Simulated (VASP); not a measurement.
Wanted: the native input for a VASP 6.6.1 run.

- Task: single point
- Functional: r2SCAN
- Potentials or basis: VASP PAW PBE potentials, release 64 (Gd)
- Cutoff: 520 eV
- k mesh: 8 × 8 × 4
- Occupations: fermi-dirac, width 0.1 eV
- Spin: collinear spin, antiferromagnetic start
- Starting moments: [7.0, -7.0] μB
- Hubbard terms: Gd f U = 5.78 eV
- Dipole correction: no
- Further INCAR settings: ALGO = Normal; EDIFF = 1e-06; NBANDS = 29

Gd:

```xyz
2
Lattice="3.6115 0.0000 0.0000 -1.8058 3.1277 0.0000 0.0000 0.0000 5.7437" Properties=species:S:1:pos:R:3 pbc="T T T"
Gd    0.0000    2.0851    1.4359
Gd    1.8057    1.0426    4.3078
```

One way to write it, as run:

POSCAR

```
Gd
1.0
    3.6115344600      0.0000000000      0.0000000000
   -1.8057672300      3.1276822100      0.0000000000
    0.0000000000      0.0000000000      5.7436906400
Gd
2
Direct
    0.3333300000      0.6666700000      0.2500000000
    0.6666600000      0.3333300000      0.7500000000
```

INCAR.step1

```
PREC     = Accurate       # precision mode
ENCUT    = 520            # plane-wave cutoff, eV
ISMEAR   = -1             # smearing method
SIGMA    = 0.1            # smearing width, eV
LREAL    = F              # projectors in reciprocal space
LASPH    = T              # aspherical terms in the spheres
NELM     = 150            # most SCF steps
ISPIN    = 2              # spin polarisation
MAGMOM   = 7 -7           # initial moments
LMAXMIX  = 6              # l up to which the mixer works
LDAU     = T              # DFT+U
LDAUTYPE = 2            
LDAUL    = 3              # shell
LDAUU    = 5.78           # U, eV
LDAUJ    = 0            
NBANDS   = 29             # bands
GGA      = PE             # functional
ALGO     = Normal         # electronic algorithm
EDIFF    = 1E-4           # SCF threshold, eV
LWAVE    = T              # write WAVECAR
LCHARG   = F              # write CHGCAR
```

INCAR.step2

```
PREC     = Accurate       # precision mode
ENCUT    = 520            # plane-wave cutoff, eV
EDIFF    = 1E-6           # SCF threshold, eV
ISMEAR   = -1             # smearing method
SIGMA    = 0.1            # smearing width, eV
LREAL    = F              # projectors in reciprocal space
LASPH    = T              # aspherical terms in the spheres
NELM     = 150            # most SCF steps
ALGO     = Normal         # electronic algorithm
ISIF     = 2              # what is computed and relaxed
LWAVE    = F              # write WAVECAR
LCHARG   = F              # write CHGCAR
ISPIN    = 2              # spin polarisation
MAGMOM   = 7 -7           # initial moments
LORBIT   = 11             # projections on sites
LMAXMIX  = 6              # l up to which the mixer works
LDAU     = T              # DFT+U
LDAUTYPE = 2            
LDAUL    = 3              # shell
LDAUU    = 5.78           # U, eV
LDAUJ    = 0            
LDAUPRINT= 1            
METAGGA  = R2SCAN         # meta-GGA
LMIXTAU  = T            
NBANDS   = 29             # bands
ISTART   = 1
```

KPOINTS

```
Automatic mesh
0
Gamma
  8 8 4
```

Potentials or basis: VASP PAW PBE potentials, release 64 (Gd).

The run is started by

```bash
$ cat potpaw_PBE.64/Gd/POTCAR > POTCAR
$ cp INCAR.step1 INCAR
$ mpirun -np 1 vasp_std > vasp.out
$ cp INCAR.step2 INCAR
$ mpirun -np 1 vasp_std > vasp.out
```

It gave:

* Pressure: 2.1 GPa
* Band gap on the k mesh: zero (filled and empty bands overlap)
* Net moment: 0.00 μB per cell
* Site moments: Gd +7.08, -7.08 μB
* Valence electrons inside the program's atomic spheres: Gd 15.22

Caveat: the antiferromagnetic order is the one typed at the start, and another may lie lower; the PAW data sets were made with another functional, which shifts forces and pressure a little; spin-orbit coupling is left out, which moves the levels of the heavy elements.

Wall time 37 min on 1 thread of Intel Xeon 8259CL, on a shared host, peak memory 0.36 GiB.
